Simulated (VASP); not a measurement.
Write the native input for VASP 6.6.1 that does the following.

| Property | Result |
| --- | --- |
| Task | single point |
| Functional | PBEsol |
| Potentials or basis | VASP PAW PBE potentials, release 64 (Cs_sv) |
| Cutoff | 500 eV |
| k mesh | 12 × 12 × 12 |
| Occupations | gaussian, width 0.1 eV |
| Spin | no spin polarisation |
| Dipole correction | no |
| Further INCAR settings | ALGO = Normal; EDIFF = 1e-06; NBANDS = 10 |

The structure of Cs lies in POSCAR:

```
Cs
1.0
   -2.8292163693      2.8292163693      2.8292163693
    2.8292163693     -2.8292163693      2.8292163693
    2.8292163693      2.8292163693     -2.8292163693
Cs
1
Direct
    0.0000000000      0.0000000000      0.0000000000
```

The input as run:

INCAR

```
SYSTEM = Cs
ALGO = Normal
EDIFF = 1E-6
ENCUT = 500
GGA = PS
GGA_COMPAT = .FALSE.
ISIF = 2
ISMEAR = 0
LASPH = .TRUE.
LCHARG = .FALSE.
LREAL = .FALSE.
LWAVE = .FALSE.
NBANDS = 10
NELM = 120
PREC = Accurate
SIGMA = 0.1
```

KPOINTS

```
k-points
0
G
  12 12 12
  0 0 0
```

Potentials or basis: VASP PAW PBE potentials, release 64 (Cs_sv).

The run is started by

```sh
$ cat potpaw_PBE.64/Cs_sv/POTCAR > POTCAR
$ mpirun -np 1 vasp_std > vasp.out
```

It gave:

```
Pressure               : 0.5 GPa
Band gap on the k mesh : zero (an odd number of electrons rules out a gap without spin polarisation)
```

Caveat: the PAW data sets were made with another functional, which shifts forces and pressure a little; spin-orbit coupling is left out, which moves the levels of the heavy elements.

It took 47 s on 1 thread of Intel Xeon 8481C, on a shared host, peak memory 0.23 GiB.
